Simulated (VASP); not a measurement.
A run of VASP 6.6.1 is set up as follows.

File INCAR:

```
SYSTEM = NaH
PREC = Accurate ; ENCUT = 500
EDIFF = 1E-6 ; ISMEAR = 0
SIGMA = 0.01 ; LREAL = .False.
LASPH = .True. ; NELM = 120
ALGO = Normal ; ISIF = 2
LWAVE = .False. ; LCHARG = .False.
GGA = PE ; NBANDS = 11
GGA_COMPAT = .False.
```

Contents of KPOINTS:

```
regular mesh
0
Gamma
  14 14 14
  0 0 0
```

POSCAR

```
NaH
1.0
    0.0000000000      2.3975116371      2.3975116371
    2.3975116371      0.0000000000      2.3975116371
    2.3975116371      2.3975116371      0.0000000000
Na H
1 1
Direct
    0.0000000000      0.0000000000      0.0000000000
    0.5000000000      0.5000000000      0.5000000000
```

Potentials or basis: VASP PAW PBE potentials, release 64 (Na_pv, H).

Run with:

```sh
$ cat potpaw_PBE.64/Na_pv/POTCAR potpaw_PBE.64/H/POTCAR > POTCAR
$ mpirun -np 1 vasp_std > vasp.out
```

Q: What does it give for the band gap on the k mesh?

A: 3.81 eV (least direct gap 4.67 eV).

Q: Estimate the pressure.

A: 0.5 GPa.

A k mesh can miss the band edges.

Cost: the PBE single point behind this (2 atoms in its input) needed 26 s of wall time on one MPI rank of Intel Xeon Platinum 8259CL (Skylake/Cascade Lake). The host was shared with other jobs.
